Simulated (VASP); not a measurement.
# MgS (Fm-3m) in VASP: notebook

MgS is run at these levels: LDA; tasks: elastic constants.

Everything below comes from runs of VASP 6.6.1. Logs are shortened: lines on timing, memory, paths and dates and some standing lists are left out, and cuts for length are marked.

## Step 1: The cell of the first run

It takes space group Fm-3m (No. 225, cubic). The conventional cell has a = 4.964 Å, b = 4.964 Å, c = 4.964 Å, α = 90.00°, β = 90.00°, γ = 90.00°. Mg (site symmetry m-3m) has 6 S at 2.48 Å within 3.3 Å. S (site symmetry m-3m) has 6 Mg at 2.48 Å within 3.3 Å.

## Step 2: Elastic constants, LDA

Contents of INCAR:

```
SYSTEM = MgS
PREC = Accurate ; ENCUT = 600
EDIFF = 1E-8 ; ISMEAR = 0
SIGMA = 0.01 ; LREAL = .False.
LASPH = .True. ; NELM = 120
ALGO = Normal ; ISIF = 3
LWAVE = .False. ; LCHARG = .False.
IBRION = 6 ; NFREE = 2
POTIM = 0.015 ; NSW = 1
GGA_COMPAT = .False.
```

Contents of KPOINTS:

```
Automatic mesh
0
Gamma
  8 8 8
  0 0 0
```

Contents of POSCAR:

```
MgS
1.0
    0.0000000000      2.4819229803      2.4819229803
    2.4819229803      0.0000000000      2.4819229803
    2.4819229803      2.4819229803      0.0000000000
Mg S
1 1
Direct
    0.0000000000      0.0000000000      0.0000000000
    0.5000000000      0.5000000000      0.5000000000
```

Potentials or basis: VASP PAW LDA potentials, release 64 (Mg, S).

Launch:

```bash
$ cat potpaw_LDA.64/Mg/POTCAR potpaw_LDA.64/S/POTCAR > POTCAR
$ mpirun -np 1 vasp_std > vasp.out
```

OUTCAR:

```text
SYSTEM = MgS
   PREC = Accurate
   ENCUT = 600
   EDIFF = 1E-8
   ISMEAR = 0
   LREAL = .False.
   LASPH = .True.
   NELM = 120
   ISIF = 3
   IBRION = 6
   NFREE = 2
   POTIM = 0.015
   NSW = 1

 ion  position               nearest neighbor table
   1  0.000  0.000  0.000-   2 2.48   2 2.48   2 2.48   2 2.48   2 2.48   2 2.48
   2  0.500  0.500  0.500-   1 2.48   1 2.48   1 2.48   1 2.48   1 2.48   1 2.48

  LATTYP: Found a face centered cubic cell.
 ALAT       =     4.9638459606

  Lattice vectors:

 A1 = (   0.0000000000,   2.4819229803,   2.4819229803)
 A2 = (   2.4819229803,   0.0000000000,   2.4819229803)
 A3 = (   2.4819229803,   2.4819229803,   0.0000000000)

Analysis of symmetry for initial positions (statically):
=====================================================================
 Subroutine PRICEL returns:
 Original cell was already a primitive cell.

 Routine SETGRP: Setting up the symmetry group for a
 face centered cubic supercell.

 Subroutine GETGRP returns: Found 48 space group operations
 (whereof 48 operations were pure point group operations)
 out of a pool of 48 trial point group operations.

The static configuration has the point symmetry O_h .

Analysis of symmetry for dynamics (positions and initial velocities):
=====================================================================
 Subroutine PRICEL returns:
 Original cell was already a primitive cell.

 Routine SETGRP: Setting up the symmetry group for a
 face centered cubic supercell.

 Subroutine GETGRP returns: Found 48 space group operations
 (whereof 48 operations were pure point group operations)
 out of a pool of 48 trial point group operations.

The dynamic configuration has the point symmetry O_h .

 Subroutine INISYM returns: Found 48 space group operations
 (whereof 48 operations are pure point group operations),
 and found     1 'primitive' translations

----------------------------------------------------------------------------------------

                                     Primitive cell

  volume of cell :      30.5770

  direct lattice vectors                    reciprocal lattice vectors
     0.000000000  2.481922980  2.481922980    -0.201456695  0.201456695  0.201456695
     2.481922980  0.000000000  2.481922980     0.201456695 -0.201456695  0.201456695
     2.481922980  2.481922980  0.000000000     0.201456695  0.201456695 -0.201456695

  length of vectors
     3.509969140  3.509969140  3.509969140     0.348933231  0.348933231  0.348933231

  position of ions in fractional coordinates (direct lattice)
     0.000000000  0.000000000  0.000000000
     0.500000000  0.500000000  0.500000000

  ion indices of the primitive-cell ions
   primitive index   ion index
                 1           1
                 2           2

----------------------------------------------------------------------------------------

 KPOINTS: Automatic mesh

Automatic generation of k-mesh.
 Grid dimensions read from file:
 generate k-points for:    8    8    8

 Generating k-lattice:

  Cartesian coordinates                     Fractional coordinates (reciprocal lattice)
    -0.025182087  0.025182087  0.025182087     0.125000000  0.000000000  0.000000000
     0.025182087 -0.025182087  0.025182087     0.000000000  0.125000000  0.000000000
[... 103 lines left out ...]
  ext. energy  EPLUGINS =         0.00000000
  ---------------------------------------------------
  free energy    TOTEN  =        -9.51289742 eV

  energy without entropy =       -9.51289742  energy(sigma->0) =       -9.51289742

------------------------ aborting loop because EDIFF is reached ----------------------------------------

  FORCE on cell =-STRESS in cart. coord.  units (eV):
  Direction    XX          YY          ZZ          XY          YZ          ZX
  --------------------------------------------------------------------------------------
  -------------------------------------------------------------------------------------
  Total        1.7970642      1.7970642      1.7970642      0.0000000      0.0000000     -0.0000000
  in kB       94.1627807     94.1627807     94.1627807      0.0000000      0.0000000     -0.0000000
  external PRESSURE =      94.1627807 kB  Pullay stress =       0.0000000 kB
[... 89 lines left out ...]
  FREE ENERGIE OF THE ION-ELECTRON SYSTEM (eV)
  ---------------------------------------------------
  free  energy   TOTEN  =        -9.4801849029 eV

  energy  without entropy=       -9.4801849029  energy(sigma->0) =       -9.48018490

[... ionic steps 4 to 14 ...]

--------------------------------------- Ionic step       15  -------------------------------------------

 number of electron       8.0000001 magnetization

------------------------ aborting loop because EDIFF is reached ----------------------------------------
[... 67 lines left out ...]
--------------------------------------- Ionic step       17  -------------------------------------------

 number of electron       8.0000000 magnetization

 Free energy of the ion-electron system (eV)
  ---------------------------------------------------
  ext. energy  EPLUGINS =         0.00000000
  ---------------------------------------------------
  free energy    TOTEN  =        -9.51230430 eV

  energy without entropy =       -9.51230430  energy(sigma->0) =       -9.51230430

 E-fermi :   5.0322     XC(G=0): -10.5819

 val. band max:        4.9569170967   @ k =   0.0000   0.0000   0.0000
 cond. band min:       7.8063194354   @ k =   0.5000   0.5000   0.0000
 fundamental gap:      2.8494023387
 Fermi energy:         5.0321550979

 k-point     1 :       0.0000    0.0000    0.0000
  band No.  band energies     occupation
      1      -8.5764      2.00000
      2       4.9565      2.00000
      3       4.9569      2.00000
      4       4.9569      2.00000
      5       9.6647      0.00000
      6      12.6579      0.00000
      7      12.6579      0.00000
      8      12.6583      0.00000
[... 243 lines left out ...]
 k-point    24 :      -0.3750    0.2500    0.1250
  band No.  band energies     occupation
      1      -6.5796      2.00000
      2      -0.1696      2.00000
      3       2.3225      2.00000
      4       3.5028      2.00000
      5      10.6509      0.00000
      6      11.1866      0.00000
      7      13.6631      0.00000
      8      14.9146      0.00000

 [... further k-points ...]
[... 5 lines left out ...]
  --------------------------------------------------------------------------------------
  -------------------------------------------------------------------------------------
  Total        1.8056903      1.7967650      1.7967650      0.0000000      0.0000000      0.0000000
  in kB       94.6147708     94.1471043     94.1471043      0.0000000      0.0000000      0.0000000
  external PRESSURE =      94.3029932 kB  Pullay stress =       0.0000000 kB
[... 17 lines left out ...]
  FREE ENERGIE OF THE ION-ELECTRON SYSTEM (eV)
  ---------------------------------------------------
  free  energy   TOTEN  =        -9.5123043021 eV

  energy  without entropy=       -9.5123043021  energy(sigma->0) =       -9.51230430

 INTERNAL STRAIN TENSORS FROM STRAINED CELLS
 ============================================

 INTERNAL STRAIN TENSOR FOR ION    1 for displacements in x,y,z  (eV/Angst):
          X           Y           Z          XY          YZ          ZX
  --------------------------------------------------------------------------------
  x     0.00000    -0.00000    -0.00000     0.00000    -0.00000     0.00000
  y     0.00000     0.00000    -0.00000    -0.00000    -0.00000     0.00000
  z     0.00000     0.00000     0.00000     0.00000     0.00000    -0.00000

 INTERNAL STRAIN TENSORS FROM DISPLACED ATOMS
 ============================================

 INTERNAL STRAIN TENSOR FOR ION    1 for displacements in x,y,z  (eV/Angst):
          X           Y           Z          XY          YZ          ZX
  --------------------------------------------------------------------------------
  x     0.00000     0.00000     0.00000     0.00000     0.00000     0.00000
  y     0.00000     0.00000     0.00000     0.00000     0.00000     0.00000
  z     0.00000     0.00000     0.00000     0.00000     0.00000     0.00000

 INTERNAL STRAIN TENSOR FOR ION    2 for displacements in x,y,z  (eV/Angst):
          X           Y           Z          XY          YZ          ZX
  --------------------------------------------------------------------------------
  x     0.00000     0.00000     0.00000     0.00000     0.00000     0.00000
  y     0.00000     0.00000     0.00000     0.00000     0.00000     0.00000
  z     0.00000     0.00000     0.00000     0.00000     0.00000     0.00000

 Eigenvectors and eigenvalues of the dynamical matrix
 ----------------------------------------------------

   1 f  =    9.652495 THz    60.648414 2PiTHz  321.972572 cm-1    39.919493 meV
             X         Y         Z           dx          dy          dz
      0.000000  0.000000  0.000000    -0.150101   -0.739067    0.000000
      2.481923  2.481923  2.481923     0.130703    0.643558   -0.000000
[... 21 lines left out ...]
   6 f/i=    0.000863 THz     0.005419 2PiTHz    0.028771 cm-1     0.003567 meV
             X         Y         Z           dx          dy          dz
      0.000000  0.000000  0.000000    -0.026994    0.356789    0.550657
      2.481923  2.481923  2.481923    -0.031000    0.409739    0.632379

--------------------------------------------------------------------------------------------------------

 ELASTIC MODULI CONTR FROM IONIC RELAXATION (kBar)
 Direction    XX          YY          ZZ          XY          YZ          ZX
 --------------------------------------------------------------------------------
 XX           0.0000      0.0000      0.0000      0.0000      0.0000      0.0000
 YY           0.0000      0.0000      0.0000      0.0000      0.0000      0.0000
 ZZ           0.0000      0.0000      0.0000      0.0000      0.0000      0.0000
 XY           0.0000      0.0000      0.0000      0.0000      0.0000      0.0000
 YZ           0.0000      0.0000      0.0000      0.0000      0.0000      0.0000
 ZX           0.0000      0.0000      0.0000      0.0000      0.0000      0.0000
 --------------------------------------------------------------------------------

 TOTAL ELASTIC MODULI (kBar)
 Direction    XX          YY          ZZ          XY          YZ          ZX
 --------------------------------------------------------------------------------
 XX        2449.3793    472.5378    472.5378     -0.0000      0.0000      0.0000
 YY         472.5378   2449.3793    472.5378      0.0000      0.0000     -0.0000
 ZZ         472.5378    472.5378   2449.3793     -0.0000     -0.0000      0.0000
 XY          -0.0000      0.0000     -0.0000    629.1942     -0.0000      0.0000
 YZ           0.0000      0.0000     -0.0000     -0.0000    629.1942      0.0000
 ZX           0.0000     -0.0000      0.0000      0.0000      0.0000    629.1942
 --------------------------------------------------------------------------------
```

Run time: 4.6 min. Hardware: 1 thread of Intel Xeon (Emerald Rapids), shared host; peak memory 0.22 GiB.

Results:

| Item | Value |
| --- | --- |
| Elastic constants C11, C12, C44 | 254, 57, 63 GPa |
| Voigt bulk modulus | 123 GPa |
| Highest phonon frequency at Γ, LO-TO splitting left out | 322 cm⁻¹ |

Phonon frequencies in cm⁻¹ (negative: imaginary):
| q point | frequencies |
| --- | --- |
| (0.000, 0.000, 0.000) | 0 0 0 322 322 322 |

Elastic tensor in Voigt notation (GPa, in the Cartesian axes of the cell as first typed):
```
254  57  57   0   0   0
 57 254  57   0   0   0
 57  57 254   0   0   0
  0   0   0  63   0   0
  0   0   0   0  63   0
  0   0   0   0   0  63
```

Clamped-ion elastic tensor (GPa):
```
254  57  57   0   0   0
 57 254  57   0   0   0
 57  57 254   0   0   0
  0   0   0  63   0   0
  0   0   0   0  63   0
  0   0   0   0   0  63
```

Note on the elastic constants: the cell is under a pressure of 9.4 GPa, the mean of the first three numbers on the first "in kB" line of OUTCAR. VASP's IBRION = 6 tables leave the pressure out of the nine constants of the upper-left block (C11, C12, …, C33). This is a convention, and it matters only for a stressed cell: the moduli and the test of stability need the slopes of stress against strain, which include it. So 9.4 GPa was added to those nine, and the others, such as C44, are unchanged. That makes C11 254 GPa in place of 245, and the Voigt bulk modulus 123 GPa in place of 113. The table in the OUTCAR excerpt is as VASP printed it.

Caveat: the cell is under stress, which shifts elastic constants.

## Step 3: Elastic constants, LDA

Contents of INCAR:

```
PREC = Accurate ; ENCUT = 600
EDIFF = 1E-8 ; ISMEAR = 0
SIGMA = 0.01 ; LREAL = False
LASPH = True ; NELM = 120
ALGO = Normal ; ISIF = 3
LWAVE = False ; LCHARG = True
NBANDS = 11 ; IBRION = 6
NFREE = 2 ; POTIM = 0.015
NSW = 1 ; GGA_COMPAT = False
```

Contents of KPOINTS:

```
regular mesh
0
Gamma
  8 8 8
```

POSCAR is that of step 2.

Potentials or basis: VASP PAW LDA potentials, release 64 (Mg, S).

Launch:

```bash
$ cat potpaw_LDA.64/Mg/POTCAR potpaw_LDA.64/S/POTCAR > POTCAR
$ mpirun -np 1 vasp_std > vasp.out
```

Run time: 4.1 min. Hardware: 1 thread of Intel Xeon 8481C, shared host; peak memory 0.24 GiB.

The run converged. Its results:

| Property | Result |
| --- | --- |
| Elastic constants C11, C12, C44 | 254, 57, 63 GPa |
| Voigt bulk modulus | 123 GPa |
| Highest phonon frequency at Γ, LO-TO splitting left out | 322 cm⁻¹ |

Phonon frequencies in cm⁻¹ (negative: imaginary):
```csv
q point,frequencies
"(0.000, 0.000, 0.000)",0 0 0 322 322 322
```

Elastic tensor in Voigt notation (GPa, in the Cartesian axes of the cell as first typed):
```
254  57  57   0   0   0
 57 254  57   0   0   0
 57  57 254   0   0   0
  0   0   0  63   0   0
  0   0   0   0  63   0
  0   0   0   0   0  63
```

Clamped-ion elastic tensor (GPa):
```
254  57  57   0   0   0
 57 254  57   0   0   0
 57  57 254   0   0   0
  0   0   0  63   0   0
  0   0   0   0  63   0
  0   0   0   0   0  63
```

Note on the elastic constants: here the cell is under a pressure of 9.4 GPa, so 9.4 GPa was added to the nine constants of the upper-left block (C11, C12, …, C33). That makes C11 254 GPa in place of 245, and the Voigt bulk modulus 123 GPa in place of 113.

Caveat: the cell is under stress, which shifts elastic constants.
